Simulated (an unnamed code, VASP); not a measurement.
# Ir: VASP beside the unnamed code

The input INCAR:

```
SYSTEM = Ir
PREC     = Accurate       ! precision mode
ENCUT    = 400            ! plane-wave cutoff, eV
EDIFF    = 1E-6           ! SCF threshold, eV
ISMEAR   = 0              ! smearing method
SIGMA    = 0.1            ! smearing width, eV
LREAL    = .FALSE.        ! projectors in reciprocal space
LASPH    = .TRUE.         ! aspherical terms in the spheres
NELM     = 120            ! most SCF steps
ALGO     = Normal         ! electronic algorithm
ISIF     = 2              ! what is computed and relaxed
LWAVE    = .FALSE.        ! write WAVECAR
LCHARG   = .FALSE.        ! write CHGCAR
LDIPOL   = .TRUE.       
IDIPOL   = 3            
DIPOL    = 0.5 0.5 0.286
GGA      = CA             ! functional
NBANDS   = 26             ! bands
GGA_COMPAT= .FALSE.      
NELMDL   = -8
```

The input KPOINTS:

```
Automatic mesh
0
G
  10 7 1
  0 0 0
```

POSCAR

```
Ir
1.0
    2.6946510889      0.0000000000      0.0000000000
    0.0000000000      3.8108121157      0.0000000000
    0.0000000000      0.0000000000     20.8996674862
Ir
4
Direct
    0.5000000000      0.5000000000      0.1913906048
    0.0000000000      0.0000000000      0.2558569675
    0.5000000000      0.5000000000      0.3196964379
    0.0000000000      0.0000000000      0.3779805344
```

Input for the unnamed code:

```yaml
crystal:
  lattice:
    - [2.6946510889, 0.0, 0.0]
    - [0.0, 3.8108121157, 0.0]
    - [0.0, 0.0, 20.8996674862]
  atoms:
    - { symbol: Ir, position: [0.5, 0.5, 0.1913906048] }
    - { symbol: Ir, position: [0.0, 0.0, 0.2558569675] }
    - { symbol: Ir, position: [0.5, 0.5, 0.3196964379] }
    - { symbol: Ir, position: [0.0, 0.0, 0.3779805344] }
basis:
  ecutwfc: 420
kpoints:
  mp_grid: { grid: [10, 7, 1] }
hamiltonian:
  xc: lda
  pseudopotentials: { kind: paw, paw: { folder: soft_1 } }
scf:
  occupations: { method: gaussian, width: 0.1 }
output:
  forces: true
  eigenvalues: true
efield:
  axis: 3
  dipole_correction: true
  ramp_width: 0.04
```

Alike in both runs: task single point; functional LDA; k mesh 10 × 7 × 1; occupations gaussian, width 0.1 eV; no spin polarisation.

|  | VASP | unnamed code |
| --- | --- | --- |
| version | VASP 6.6.1 | unnamed code |
| potentials or method | VASP PAW LDA potentials, release 64 (Ir), cutoff 400 eV | scalar-relativistic, plane waves, PAW |
| valence electrons in the cell | 36 | 68 |

The unnamed code gave:

- gap on the k mesh at the Fermi level (eV): none
- rms of the force components (eV/Å): 0.539

Problem. What did VASP give for the same quantities?

Solution. gap on the k mesh at the Fermi level (eV): none; rms of the force components (eV/Å): 0.532.

LDA's correlation is that of Perdew and Zunger in VASP and of Perdew and Wang (1992) in the unnamed code. Atom by atom the forces differ by 0.068 eV/Å (rms over components). A gap of «none» marks a metal or a gap that the smearing closes. VASP's potentials hold 36 valence electrons a cell and the unnamed code's 68, so a difference there can come from the potentials and not from the codes.

Spin-orbit coupling is off throughout.

How long it took:

|  | VASP | unnamed code |
| --- | --- | --- |
| wall time | not given | 28 s |
| run on | 1 core | 1 thread |
| processor | Intel Xeon Platinum 8375C (Ice Lake) | Intel Xeon at 2.5 GHz (Skylake/Cascade Lake) |
| launch command | `mpirun -np 1 vasp_std > vasp.out` | `dft run input.yaml --threads 1 --pin off --max-ram 3072MiB --backend cpu --events-out ev --progress --plain --runs-dir out` |

Each time is that of a single run on a shared host, so it is rough. A run may also have computed things that aren't shown. The unnamed code was a development build. These times show the scale of the cost.
